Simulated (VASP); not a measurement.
# Y (Fm-3m) in VASP: a series of runs

The runs below take Y through relaxation of cell and atoms, with LDA.

Program: VASP 6.6.1. These are calculated values, not measurements. Logs are shortened: lines on timing, memory, paths and dates and some standing lists are left out, and cuts for length are marked.

### Step 1. The cell of the first run

It takes space group Fm-3m (No. 225, cubic). Conventional cell: a = 5.090 Å, b = 5.090 Å, c = 5.090 Å, α = 90.00°, β = 90.00°, γ = 90.00°. Y (site symmetry m-3m) has 12 Y at 3.60 Å within 4.7 Å.

This isn't the form of Y at room conditions, which is hcp.

### Step 2. Relaxation of cell and atoms, LDA, target pressure 30 GPa, at which the enthalpy is minimised

INCAR reads:

```
SYSTEM = Y
PREC = Accurate
ENCUT = 500
EDIFF = 1E-7
ISMEAR = 1
SIGMA = 0.05
LREAL = .False.
LASPH = .True.
NELM = 120
ALGO = Normal
ISIF = 3
LWAVE = .False.
LCHARG = .False.
IBRION = 2
NSW = 80
EDIFFG = -0.03
PSTRESS = 300.0
GGA_COMPAT = .False.
NELMIN = 4
```

KPOINTS reads:

```
Automatic mesh
0
Gamma
  16 16 16
  0 0 0
```

POSCAR reads:

```
Y
1.0
    0.0000000000      2.5450000000      2.5450000000
    2.5450000000      0.0000000000      2.5450000000
    2.5450000000      2.5450000000      0.0000000000
Y
1
Direct
    0.0000000000      0.0000000000      0.0000000000
```

Potentials or basis: VASP PAW LDA potentials, release 64 (Y_sv).

Run with:

```
$ cat potpaw_LDA.64/Y_sv/POTCAR > POTCAR
$ mpirun -np 1 vasp_std > vasp.out
```

OUTCAR:

```text
SYSTEM = Y
   PREC = Accurate
   ENCUT = 500
   EDIFF = 1E-7
   ISMEAR = 1
   LREAL = .False.
   LASPH = .True.
   NELM = 120
   ISIF = 3
   IBRION = 2
   NSW = 80
   EDIFFG = -0.03
   PSTRESS = 300.0
   NELMIN = 4

 ion  position               nearest neighbor table
   1  0.000  0.000  0.000-

  LATTYP: Found a face centered cubic cell.
 ALAT       =     5.0900000000

  Lattice vectors:

 A1 = (   0.0000000000,   2.5450000000,   2.5450000000)
 A2 = (   2.5450000000,   0.0000000000,   2.5450000000)
 A3 = (   2.5450000000,   2.5450000000,   0.0000000000)

Analysis of symmetry for initial positions (statically):
=====================================================================
 Subroutine PRICEL returns:
 Original cell was already a primitive cell.

 Routine SETGRP: Setting up the symmetry group for a
 face centered cubic supercell.

 Subroutine GETGRP returns: Found 48 space group operations
 (whereof 48 operations were pure point group operations)
 out of a pool of 48 trial point group operations.

The static configuration has the point symmetry O_h .

Analysis of symmetry for dynamics (positions and initial velocities):
=====================================================================
 Subroutine PRICEL returns:
 Original cell was already a primitive cell.

 Routine SETGRP: Setting up the symmetry group for a
 face centered cubic supercell.

 Subroutine GETGRP returns: Found 48 space group operations
 (whereof 48 operations were pure point group operations)
 out of a pool of 48 trial point group operations.

The dynamic configuration has the point symmetry O_h .

 Subroutine INISYM returns: Found 48 space group operations
 (whereof 48 operations are pure point group operations),
 and found     1 'primitive' translations

----------------------------------------------------------------------------------------

                                     Primitive cell

  volume of cell :      32.9681

  direct lattice vectors                    reciprocal lattice vectors
     0.000000000  2.545000000  2.545000000    -0.196463654  0.196463654  0.196463654
     2.545000000  0.000000000  2.545000000     0.196463654 -0.196463654  0.196463654
     2.545000000  2.545000000  0.000000000     0.196463654  0.196463654 -0.196463654

  length of vectors
     3.599173516  3.599173516  3.599173516     0.340285031  0.340285031  0.340285031

  position of ions in fractional coordinates (direct lattice)
     0.000000000  0.000000000  0.000000000

  ion indices of the primitive-cell ions
   primitive index   ion index
                 1           1

----------------------------------------------------------------------------------------

 KPOINTS: Automatic mesh

Automatic generation of k-mesh.
 Grid dimensions read from file:
 generate k-points for:   16   16   16

 Generating k-lattice:

  Cartesian coordinates                     Fractional coordinates (reciprocal lattice)
    -0.012278978  0.012278978  0.012278978     0.062500000  0.000000000  0.000000000
     0.012278978 -0.012278978  0.012278978     0.000000000  0.062500000  0.000000000
     0.012278978  0.012278978 -0.012278978     0.000000000  0.000000000  0.062500000

  Length of vectors
     0.021267814  0.021267814  0.021267814

  Shift w.r.t. Gamma in fractional coordinates (k-lattice)
     0.000000000  0.000000000  0.000000000

 Subroutine IBZKPT returns following result:
 ===========================================

 Found    145 irreducible k-points:

 Following reciprocal coordinates:
            Coordinates               Weight
  0.000000  0.000000  0.000000      1.000000
  0.062500  0.000000  0.000000      8.000000
  0.125000  0.000000  0.000000      8.000000
  0.187500  0.000000  0.000000      8.000000
  0.250000  0.000000  0.000000      8.000000
  0.312500  0.000000  0.000000      8.000000
[... 16 lines left out ...]
 -0.125000  0.062500  0.000000     24.000000
 -0.062500  0.062500  0.000000     12.000000
 [... further k-points ...]
   k-points           NKPTS =    145   k-points in BZ     NKDIM =    145   number of bands    NBANDS=      9
   number of dos      NEDOS =    301   number of ions     NIONS =      1
   total plane-waves  NPLWV =  21952
   dimension x,y,z NGX =    28 NGY =   28 NGZ =   28
   dimension x,y,z NGXF=    56 NGYF=   56 NGZF=   56
   ions per type =               1
   NGX,Y,Z   is equivalent  to a cutoff of  12.93, 12.93, 12.93 a.u.
   NGXF,Y,Z  is equivalent  to a cutoff of  25.87, 25.87, 25.87 a.u.
 SYSTEM =  Y
   PREC   = accura    normal or accurate (medium, high low for compatibility)
   ISTART =      0    job   : 0-new  1-cont  2-samecut
   ICHARG =      2    charge: 1-file 2-atom 10-const
   ISPIN  =      1    spin polarized calculation?
   LNONCOLLINEAR =      F non collinear calculations
   LSORBIT =      F    spin-orbit coupling
   LASPH  =      T    aspherical Exc in radial PAW
   ENCUT  =  500.0 eV  36.75 Ry    6.06 a.u.   6.56  6.56  6.56*2*pi/ulx,y,z
   NELM   =    120;   NELMIN=  4; NELMDL= -5     # of ELM steps
   EDIFF  = 0.1E-06   stopping-criterion for ELM
   LREAL  =      F    real-space projection
   EDIFFG = -.3E-01   stopping-criterion for IOM
   NSW    =     80    number of steps for IOM
   IBRION =      2    ionic relax: 0-MD 1-quasi-New 2-CG
   NFREE  =      1    steps in history (QN), initial steepest desc. (CG)
   ISIF   =      3    stress and relaxation
   ISYM   =      2    0-nonsym 1-usesym 2-fastsym
   POTIM  = 0.5000    time-step for ionic-motion
   TEBEG  =    0.0;   TEEND  =   0.0 temperature during run
   PSTRESS=  300.0 pullay stress
   NELECT =      11.0000    total number of electrons
   NUPDOWN=      -1.0000    fix difference up-down
   EMIN   =  10.00;   EMAX   =-10.00  energy-range for DOS
   EFERMI =   0.00;   METHOD = LEGACY
   ISMEAR =     1;   SIGMA  =   0.05  broadening in eV -4-tet -1-fermi 0-gaus
   EFERMI_NEDOS =   21; number of points for ismear=-14 and -15
   IALGO  =     38    algorithm
   IMIX   =      4    mixing-type and parameters
     AMIX     =   0.40;   BMIX     =  1.00
     AMIX_MAG =   1.60;   BMIX_MAG =  1.00
  volume/ion in A,a.u.               =      32.97       222.48
  Fermi-wavevector in a.u.,A,eV,Ry     =   1.135467  2.145722 17.541799  1.289286
  Thomas-Fermi vector in A             =   2.272172
   LORBIT       =      0    0 simple, 1 ext, 2 COOP (PROOUT), +10 PAW based schemes
   GGA     = CA    functional components
   LHFCALC =     F    Hartree Fock is set to
   AEXX    =    0.0000 exact exchange contribution
   IVDW    =     0    specifies the selected vdW correction
   LEPSILON=     F    determine dielectric tensor
   LRPA    =     F    only Hartree local field effects (RPA)
 conjugate gradient relaxation of ions
 non-spin polarized calculation
 Methfessel and Paxton  Order N= 1 SIGMA  =   0.05
  energy-cutoff  :      500.00
  volume of cell :       32.97
 maximum number of plane-waves:       872
 NGX is ok and might be reduce to    28

--------------------------------------- Ionic step        1  -------------------------------------------

 number of electron      11.0000001 magnetization

 Free energy of the ion-electron system (eV)
  ---------------------------------------------------
  ext. energy  EPLUGINS =         0.00000000
  ---------------------------------------------------
  free energy    TOTEN  =        -6.88625002 eV

  energy without entropy =       -6.88624762  energy(sigma->0) =       -6.88624922

 E-fermi :   2.8678     XC(G=0):  -9.6234

 val. band max:        2.8641247827   @ k =   0.3750   0.2500   0.0625
 cond. band min:       2.8761152106   @ k =  -0.2500   0.3125   0.1250
 fundamental gap:      0.0119904279
 Fermi energy:         2.8677727396

 k-point     1 :       0.0000    0.0000    0.0000
  band No.  band energies     occupation
      1     -39.6180      2.00000
      2     -19.4437      2.00000
      3     -19.4437      2.00000
      4     -19.4437      2.00000
      5      -1.8618      2.00000
      6       4.5742      0.00000
      7       4.5742      0.00000
      8       4.5742      0.00000
      9       6.5331      0.00000
[... 712 lines left out ...]
  FREE ENERGIE OF THE ION-ELECTRON SYSTEM (eV)
  ---------------------------------------------------
  free  energy   TOTEN  =        -6.3770583847 eV

  energy  without entropy=       -6.3768416805  energy(sigma->0) =       -6.37698615

  enthalpy is  TOTEN    =        -2.4806208611 eV   P V=        3.8964375236

--------------------------------------- Ionic step        5  -------------------------------------------

 number of electron      11.0000000 magnetization

 Free energy of the ion-electron system (eV)
  ---------------------------------------------------
  ext. energy  EPLUGINS =         0.00000000
  ---------------------------------------------------
  free energy    TOTEN  =        -6.27230652 eV

  energy without entropy =       -6.27204993  energy(sigma->0) =       -6.27222099

 E-fermi :   5.6184     XC(G=0): -11.7208

 val. band max:        5.6044816144   @ k =  -0.2500   0.3125   0.0625
 cond. band min:       5.6264527085   @ k =  -0.3125   0.3125   0.0625
 fundamental gap:      0.0219710941
 Fermi energy:         5.6183678138

 k-point     1 :       0.0000    0.0000    0.0000
  band No.  band energies     occupation
      1     -36.1566      2.00000
      2     -15.0601      2.00000
      3     -15.0601      2.00000
      4     -15.0601      2.00000
      5       0.7126      2.00000
      6       7.7754      0.00000
      7       7.7754      0.00000
      8       7.7754      0.00000
      9      11.2595      0.00000
[... 298 lines left out ...]
 POSITION                                       TOTAL-FORCE (eV/Angst)
 -----------------------------------------------------------------------------------
      0.00000      0.00000      0.00000         0.000000      0.000000      0.000000
 -----------------------------------------------------------------------------------
    total drift:                               -0.000000     -0.000000     -0.000000

  FREE ENERGIE OF THE ION-ELECTRON SYSTEM (eV)
  ---------------------------------------------------
  free  energy   TOTEN  =        -6.2723065233 eV

  energy  without entropy=       -6.2720499296  energy(sigma->0) =       -6.27222099

  enthalpy is  TOTEN    =        -2.4875757499 eV   P V=        3.7847307734

 reached required accuracy - stopping structural energy minimisation
```

Run time: 3.3 min. Hardware: 1 thread of AMD EPYC 7R43 (Zen 3), shared host; peak memory 0.21 GiB.

What came out:

- Free energy: -6.2723 eV
- Relaxed volume: 20.21 Å³/atom
- Relaxed cell: a = 3.058 Å, b = 3.058 Å, c = 3.058 Å, α = 60.00°, β = 60.00°, γ = 60.00°
- Space group after relaxing (to 0.1 Å): Fm-3m (No. 225)
- Energy change on relaxing (the run minimises the enthalpy): +613.9 meV/atom
- Ionic steps: 5
- Pressure after relaxing: 29.8 GPa
- Band gap on the k mesh: zero (an odd number of electrons rules out a gap without spin polarisation)

Step by step:
| step | energy change (eV) | largest force (eV/Å) | pressure (GPa) | volume (Å³) |
| --- | --- | --- | --- | --- |
| 1 | 0.0000 | 0.0000 | -4.42 | 32.97 |
| 2 | 8.6400 | 0.0000 | 377.25 | 9.41 |
| 3 | 0.4040 | 0.0000 | 22.94 | 21.49 |
| 4 | 0.5092 | 0.0000 | 26.52 | 20.81 |
| 5 | 0.6139 | 0.0000 | 29.79 | 20.21 |

Final structure:
```xyz
1
Lattice="0.0000 2.1620 2.1620 2.1620 0.0000 2.1620 2.1620 2.1620 0.0000" Properties=species:S:1:pos:R:3 pbc="T T T"
Y     0.0000    0.0000    0.0000
```

Levels at points of the mesh, in eV from the Fermi level:
```
           k point  band 2  band 3  band 4  band 5  band 6  band 7  band 8  band 9
(0.00, 0.00, 0.00)  -20.68  -20.68  -20.68   -4.91    2.16    2.16    2.16    5.64
(0.50, 0.00, 0.00)  -23.07  -20.97  -20.97   -2.64    1.82    1.82    3.17    8.31
(0.50, 0.50, 0.00)  -22.88  -21.50  -21.50   -3.18   -2.14    5.56    8.35    9.13
```

Caveat: the cell is relaxed towards a set pressure, so the run minimises the enthalpy, not the energy; the volume moved by over 15 % at a fixed basis, so the end points are rough.

### Step 3. Relaxation of cell and atoms, LDA, target pressure 45 GPa, at which the enthalpy is minimised

INCAR reads:

```
PREC = Accurate
ENCUT = 500
EDIFF = 1E-7
ISMEAR = 1
SIGMA = 0.05
LREAL = F
LASPH = T
NELM = 120
ALGO = Normal
ISIF = 3
LWAVE = F
LCHARG = F
GGA = CA
IBRION = 2
NSW = 80
EDIFFG = -0.03
PSTRESS = 450.0
GGA_COMPAT = F
NELMIN = 4
```

KPOINTS reads:

```
regular mesh
0
Gamma
  16 16 16
```

POSCAR is that of step 2.

Potentials or basis: VASP PAW LDA potentials, release 64 (Y_sv).

Run with:

```
$ cat potpaw_LDA.64/Y_sv/POTCAR > POTCAR
$ mpirun -np 1 vasp_std > vasp.out
```

It took 7.4 min on 1 thread of AMD EPYC 7R43 (Zen 3), shared host; peak memory 0.29 GiB.

The run converged. Its results:

```
Free energy                                                : -5.7907 eV
Relaxed volume                                             : 18.12 Å³/atom
Relaxed cell                                               : a = 2.948 Å, b = 2.948 Å, c = 2.948 Å, α = 60.00°, β = 60.00°, γ = 60.00°
Space group after relaxing (to 0.1 Å)                      : Fm-3m (No. 225)
Energy change on relaxing (the run minimises the enthalpy) : +1095.5 meV/atom
Ionic steps                                                : 9
Pressure after relaxing                                    : 45.0 GPa
Band gap on the k mesh                                     : zero (an odd number of electrons rules out a gap without spin polarisation)
```

The path:
```csv
step,energy change (eV),largest force (eV/Å),pressure (GPa),volume (Å³)
1,0.0000,0.0000,-4.42,32.97
2,57.8913,0.0000,5263.34,4.36
3,-0.0532,0.0000,-0.72,29.83
4,-0.0356,0.0000,3.35,27.50
5,1.2276,0.0000,49.29,17.67
6,1.0735,0.0000,44.26,18.19
7,1.1410,0.0000,46.46,17.96
8,1.0366,0.0000,43.08,18.33
9,1.0955,0.0000,44.97,18.12
```

Final structure:
```
CELL_PARAMETERS angstrom
0.00000 2.08452 2.08452
2.08452 0.00000 2.08452
2.08452 2.08452 0.00000
ATOMIC_POSITIONS crystal
Y 0.00000 0.00000 0.00000
```

Levels at points of the mesh, in eV from the Fermi level:
```
           k point  band 2  band 3  band 4  band 5  band 6  band 7  band 8  band 9
(0.00, 0.00, 0.00)  -20.35  -20.35  -20.35   -4.75    2.15    2.15    2.15    6.07
(0.50, 0.00, 0.00)  -23.50  -20.73  -20.73   -2.86    1.75    1.75    4.04    9.12
(0.50, 0.50, 0.00)  -23.25  -21.44  -21.44   -3.70   -2.63    6.77    9.17   10.07
```

Caveat: the cell is relaxed towards a set pressure, so the run minimises the enthalpy, not the energy; the volume moved by over 15 % at a fixed basis, so the end points are rough.

The gap in the log of VASP goes by the Fermi energy; the results here count the filled bands.